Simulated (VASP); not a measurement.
# Pd in VASP: single point with PBE

Aim: the single point of Pd with PBE.

Program: VASP 6.6.1. These are calculated values, not measurements. Logs are shortened: lines on timing, memory, paths and dates and some standing lists are left out, and cuts for length are marked.

## (1) The cell of the first run

The cell holds a slab with vacuum, 9 atoms: a = 2.790 Å, b = 2.790 Å, c = 33.677 Å, α = 90.00°, β = 90.00°, γ = 90.00°.

## (2) Single point, PBE

File INCAR:

```
PREC = Accurate
ENCUT = 520
EDIFF = 1E-6
ISMEAR = 0
SIGMA = 0.1
LREAL = False
LASPH = True
NELM = 100
ALGO = Normal
ISIF = 2
LWAVE = False
LCHARG = False
LDIPOL = True
IDIPOL = 3
DIPOL = 0.5 0.5 0.453
GGA = PE
NBANDS = 55
```

File KPOINTS:

```
regular mesh
0
Gamma
  16 16 1
```

File POSCAR:

```
Pd
1.0
    2.7904752101      0.0000000000      0.0000000000
    0.0000000000      2.7904752101      0.0000000000
    0.0000000000      0.0000000000     33.6773051892
Pd
9
Direct
    0.0000000000      0.0000000000      0.2204093635
    0.0000000000      0.0000000000      0.3363076050
    0.0000000000      0.0000000000      0.4532568288
    0.0000000000      0.0000000000      0.5702060412
    0.0000000000      0.0000000000      0.6861042405
    0.5000000000      0.5000000000      0.2780537787
    0.5000000000      0.5000000000      0.3947468325
    0.5000000000      0.5000000000      0.5117668151
    0.5000000000      0.5000000000      0.6284598542
```

Potentials or basis: VASP PAW PBE potentials, release 64 (Pd).

Launch:

```
> cat potpaw_PBE.64/Pd/POTCAR > POTCAR
> mpirun -np 1 vasp_std > vasp.out
```

OUTCAR:

```text
PREC = Accurate
   ENCUT = 520
   EDIFF = 1E-6
   ISMEAR = 0
   LREAL = False
   LASPH = True
   NELM = 100
   ISIF = 2
   GGA = PE

 ion  position               nearest neighbor table
   1  0.000  0.000  0.220-   6 2.77   6 2.77   6 2.77   6 2.77
   2  0.000  0.000  0.336-   6 2.78   6 2.78   6 2.78   6 2.78   7 2.79   7 2.79   7 2.79   7 2.79

   3  0.000  0.000  0.453-   8 2.79   8 2.79   8 2.79   8 2.79   7 2.79   7 2.79   7 2.79   7 2.79

   4  0.000  0.000  0.570-   9 2.78   9 2.78   9 2.78   9 2.78   8 2.79   8 2.79   8 2.79   8 2.79

   5  0.000  0.000  0.686-   9 2.77   9 2.77   9 2.77   9 2.77
   6  0.500  0.500  0.278-   1 2.77   1 2.77   1 2.77   1 2.77   2 2.78   2 2.78   2 2.78   2 2.78

   7  0.500  0.500  0.395-   2 2.79   2 2.79   2 2.79   2 2.79   3 2.79   3 2.79   3 2.79   3 2.79

   8  0.500  0.500  0.512-   4 2.79   4 2.79   4 2.79   4 2.79   3 2.79   3 2.79   3 2.79   3 2.79

   9  0.500  0.500  0.628-   5 2.77   5 2.77   5 2.77   5 2.77   4 2.78   4 2.78   4 2.78   4 2.78

  LATTYP: Found a simple tetragonal cell.
 ALAT       =     2.7904752101
 C/A-ratio  =    12.0686630963

  Lattice vectors:

 A1 = (   2.7904752101,   0.0000000000,   0.0000000000)
 A2 = (   0.0000000000,   2.7904752101,   0.0000000000)
 A3 = (   0.0000000000,   0.0000000000,  33.6773051892)

Analysis of symmetry for initial positions (statically):
=====================================================================
 Subroutine PRICEL returns:
 Original cell was already a primitive cell.

 Routine SETGRP: Setting up the symmetry group for a
 simple tetragonal supercell.

 Subroutine GETGRP returns: Found 16 space group operations
 (whereof  8 operations were pure point group operations)
 out of a pool of 16 trial point group operations.

The static configuration has the point symmetry C_4v.
 The point group associated with its full space group is D_4h.

Analysis of symmetry for dynamics (positions and initial velocities):
=====================================================================
 Subroutine PRICEL returns:
 Original cell was already a primitive cell.

 Routine SETGRP: Setting up the symmetry group for a
 simple tetragonal supercell.

 Subroutine GETGRP returns: Found 16 space group operations
 (whereof  8 operations were pure point group operations)
 out of a pool of 16 trial point group operations.

The dynamic configuration has the point symmetry C_4v.
 The point group associated with its full space group is D_4h.

 Subroutine INISYM returns: Found 16 space group operations
 (whereof  8 operations are pure point group operations),
 and found     1 'primitive' translations

----------------------------------------------------------------------------------------

                                     Primitive cell

  volume of cell :     262.2368

  direct lattice vectors                    reciprocal lattice vectors
     2.790475210  0.000000000  0.000000000     0.358361901  0.000000000  0.000000000
     0.000000000  2.790475210  0.000000000     0.000000000  0.358361901  0.000000000
     0.000000000  0.000000000 33.677305189     0.000000000  0.000000000  0.029693587

  length of vectors
     2.790475210  2.790475210 33.677305189     0.358361901  0.358361901  0.029693587

  position of ions in fractional coordinates (direct lattice)
     0.000000000  0.000000000  0.220409364
     0.000000000  0.000000000  0.336307605
     0.000000000  0.000000000  0.453256829
     0.000000000  0.000000000  0.570206041
     0.000000000  0.000000000  0.686104241
     0.500000000  0.500000000  0.278053779
     0.500000000  0.500000000  0.394746832
     0.500000000  0.500000000  0.511766815
     0.500000000  0.500000000  0.628459854

  ion indices of the primitive-cell ions
   primitive index   ion index
                 1           1
                 2           2
                 3           3
                 4           4
                 5           5
                 6           6
                 7           7
                 8           8
                 9           9

----------------------------------------------------------------------------------------

 KPOINTS: regular mesh

Automatic generation of k-mesh.
 Grid dimensions read from file:
 generate k-points for:   16   16    1

 Generating k-lattice:

  Cartesian coordinates                     Fractional coordinates (reciprocal lattice)
     0.022397619  0.000000000  0.000000000     0.062500000  0.000000000  0.000000000
     0.000000000  0.022397619  0.000000000     0.000000000  0.062500000  0.000000000
     0.000000000  0.000000000  0.029693587     0.000000000  0.000000000  1.000000000

  Length of vectors
     0.022397619  0.022397619  0.029693587

  Shift w.r.t. Gamma in fractional coordinates (k-lattice)
     0.000000000  0.000000000  0.000000000

 Subroutine IBZKPT returns following result:
 ===========================================

 Found     45 irreducible k-points:

 Following reciprocal coordinates:
            Coordinates               Weight
  0.000000  0.000000  0.000000      1.000000
  0.062500  0.000000  0.000000      4.000000
  0.125000  0.000000  0.000000      4.000000
  0.187500  0.000000  0.000000      4.000000
  0.250000  0.000000  0.000000      4.000000
  0.312500  0.000000  0.000000      4.000000
[... 16 lines left out ...]
  0.437500  0.125000  0.000000      8.000000
  0.500000  0.125000  0.000000      4.000000
 [... further k-points ...]
   k-points           NKPTS =     45   k-points in BZ     NKDIM =     45   number of bands    NBANDS=     55
   number of dos      NEDOS =    301   number of ions     NIONS =      9
   total plane-waves  NPLWV = 144000
   dimension x,y,z NGX =    24 NGY =   24 NGZ =  250
   dimension x,y,z NGXF=    48 NGYF=   48 NGZF=  500
   ions per type =               9
   NGX,Y,Z   is equivalent  to a cutoff of  14.30, 14.30, 12.34 a.u.
   NGXF,Y,Z  is equivalent  to a cutoff of  28.60, 28.60, 24.68 a.u.
 SYSTEM =  unknown system
   PREC   = accura    normal or accurate (medium, high low for compatibility)
   ISTART =      0    job   : 0-new  1-cont  2-samecut
   ICHARG =      2    charge: 1-file 2-atom 10-const
   ISPIN  =      1    spin polarized calculation?
   LNONCOLLINEAR =      F non collinear calculations
   LSORBIT =      F    spin-orbit coupling
   LASPH  =      T    aspherical Exc in radial PAW
   ENCUT  =  520.0 eV  38.22 Ry    6.18 a.u.   5.19  5.19 62.62*2*pi/ulx,y,z
   NELM   =    100;   NELMIN=  2; NELMDL= -5     # of ELM steps
   EDIFF  = 0.1E-05   stopping-criterion for ELM
   LREAL  =      F    real-space projection
   EDIFFG = 0.1E-04   stopping-criterion for IOM
   NSW    =      0    number of steps for IOM
   IBRION =     -1    ionic relax: 0-MD 1-quasi-New 2-CG
   NFREE  =      0    steps in history (QN), initial steepest desc. (CG)
   ISIF   =      2    stress and relaxation
   ISYM   =      2    0-nonsym 1-usesym 2-fastsym
   POTIM  = 0.5000    time-step for ionic-motion
   TEBEG  =    0.0;   TEEND  =   0.0 temperature during run
   PSTRESS=    0.0 pullay stress
   NELECT =      90.0000    total number of electrons
   NUPDOWN=      -1.0000    fix difference up-down
   EMIN   =  10.00;   EMAX   =-10.00  energy-range for DOS
   EFERMI =   0.00;   METHOD = LEGACY
   ISMEAR =     0;   SIGMA  =   0.10  broadening in eV -4-tet -1-fermi 0-gaus
   EFERMI_NEDOS =   21; number of points for ismear=-14 and -15
   IALGO  =     38    algorithm
   IMIX   =      4    mixing-type and parameters
     AMIX     =   0.40;   BMIX     =  1.00
     AMIX_MAG =   1.60;   BMIX_MAG =  1.00
  volume/ion in A,a.u.               =      29.14       196.63
  Fermi-wavevector in a.u.,A,eV,Ry     =   1.146193  2.165991 17.874770  1.313759
  Thomas-Fermi vector in A             =   2.282878
   LORBIT       =      0    0 simple, 1 ext, 2 COOP (PROOUT), +10 PAW based schemes
   GGA     = PE    functional components
   LHFCALC =     F    Hartree Fock is set to
   AEXX    =    0.0000 exact exchange contribution
   IVDW    =     0    specifies the selected vdW correction
   LEPSILON=     F    determine dielectric tensor
   LRPA    =     F    only Hartree local field effects (RPA)
 non-spin polarized calculation
 Gauss-broadening in eV      SIGMA  =   0.10
  energy-cutoff  :      520.00
  volume of cell :      262.24
 maximum number of plane-waves:      7125
 NGX is ok and might be reduce to    24

 dipolmoment           0.000000      0.000000      0.000031 electrons x Angstroem

 number of electron      90.0000023 magnetization

 dipolmoment           0.000000      0.000000     -0.000040 electrons x Angstroem

 Free energy of the ion-electron system (eV)
  ---------------------------------------------------
  ext. energy  EPLUGINS =         0.00000000
  ---------------------------------------------------
  free energy    TOTEN  =       -45.52410802 eV

  energy without entropy =      -45.40589661  energy(sigma->0) =      -45.46500231

 E-fermi :   2.4104     XC(G=0):  -7.3488

 val. band max:        2.4097080218   @ k =   0.1250   0.0000   0.0000
 cond. band min:       2.4118713289   @ k =   0.1875   0.1250   0.0000
 fundamental gap:      0.0021633071
 Fermi energy:         2.4103893642

 k-point     1 :       0.0000    0.0000    0.0000
  band No.  band energies     occupation
      1      -4.3083      2.00000
      2      -3.9287      2.00000
      3      -3.3258      2.00000
      4      -2.6621      2.00000
      5      -2.6071      2.00000
      6      -2.4275      2.00000
[... 47 lines left out ...]
     54       4.8201      0.00000
[... 1333 lines left out ...]
     54       5.1752      0.00000
     55       7.8673      0.00000

 [... further k-points ...]

------------------------ aborting loop because EDIFF is reached ----------------------------------------

 vacuum level on the upper side and lower side of the slab       (xc-potential included)        -0.236        -0.236

  FORCE on cell =-STRESS in cart. coord.  units (eV):
  Direction    XX          YY          ZZ          XY          YZ          ZX
  --------------------------------------------------------------------------------------
  -------------------------------------------------------------------------------------
  Total       -2.2532641     -2.2532641     -0.2532389      0.0000000      0.0000000     -0.0000000
  in kB      -13.7666731    -13.7666731     -1.5472031      0.0000000      0.0000000     -0.0000000
  external PRESSURE =      -9.6935165 kB  Pullay stress =       0.0000000 kB

 VOLUME and BASIS-vectors are now :
 -----------------------------------------------------------------------------
  energy-cutoff  :      520.00
  volume of cell :      262.24
      direct lattice vectors                 reciprocal lattice vectors
     2.790475210  0.000000000  0.000000000     0.358361901  0.000000000  0.000000000
     0.000000000  2.790475210  0.000000000     0.000000000  0.358361901  0.000000000
     0.000000000  0.000000000 33.677305189     0.000000000  0.000000000  0.029693587

 POSITION                                       TOTAL-FORCE (eV/Angst)
 -----------------------------------------------------------------------------------
      0.00000      0.00000      7.42279         0.000000     -0.000000      0.012156
      0.00000      0.00000     11.32593        -0.000000      0.000000     -0.001013
      0.00000      0.00000     15.26447         0.000000      0.000000      0.000000
      0.00000      0.00000     19.20300         0.000000      0.000000      0.001013
      0.00000      0.00000     23.10614         0.000000      0.000000     -0.012156
      1.39524      1.39524      9.36410         0.000000     -0.000000     -0.000510
      1.39524      1.39524     13.29401         0.000000     -0.000000      0.000442
      1.39524      1.39524     17.23493         0.000000      0.000000     -0.000442
      1.39524      1.39524     21.16483         0.000000      0.000000      0.000510
 -----------------------------------------------------------------------------------
    total drift:                                0.000000      0.000000     -0.005254

  FREE ENERGIE OF THE ION-ELECTRON SYSTEM (eV)
  ---------------------------------------------------
  free  energy   TOTEN  =       -45.5241080156 eV

  energy  without entropy=      -45.4058966083  energy(sigma->0) =      -45.46500231

 vacuum level on the upper side and lower side of the slab         7.283         7.282
```

It took 27 min on 1 thread of Intel Xeon Platinum 8124M at 3.00GHz (Skylake/Cascade Lake), shared host; peak memory 0.67 GiB.

Results:

- Free energy: -45.5241 eV
- Largest force: 0.012 eV/Å
- Band gap on the k mesh: zero (bands 45 and 46 overlap by 0.92 eV)

Forces on the atoms (eV/Å):
```
Pd   0.000  0.000  0.012
Pd   0.000  0.000 -0.001
Pd   0.000  0.000  0.000
Pd   0.000  0.000  0.001
Pd   0.000  0.000 -0.012
Pd   0.000  0.000 -0.001
Pd   0.000  0.000  0.000
Pd   0.000  0.000  0.000
Pd   0.000  0.000  0.001
```

Levels at points of the mesh, in eV from the Fermi level:
```csv
k point,band 42,band 43,band 44,band 45,band 46,band 47,band 48,band 49
"(0.00, 0.00, 0.00)",-0.34,-0.31,-0.31,-0.17,-0.04,-0.02,0.02,0.02
"(0.50, 0.00, 0.00)",-0.11,-0.11,-0.07,-0.03,1.30,1.45,1.73,1.90
"(0.50, 0.50, 0.00)",0.27,0.27,0.57,0.57,3.69,3.69,4.58,4.58
```
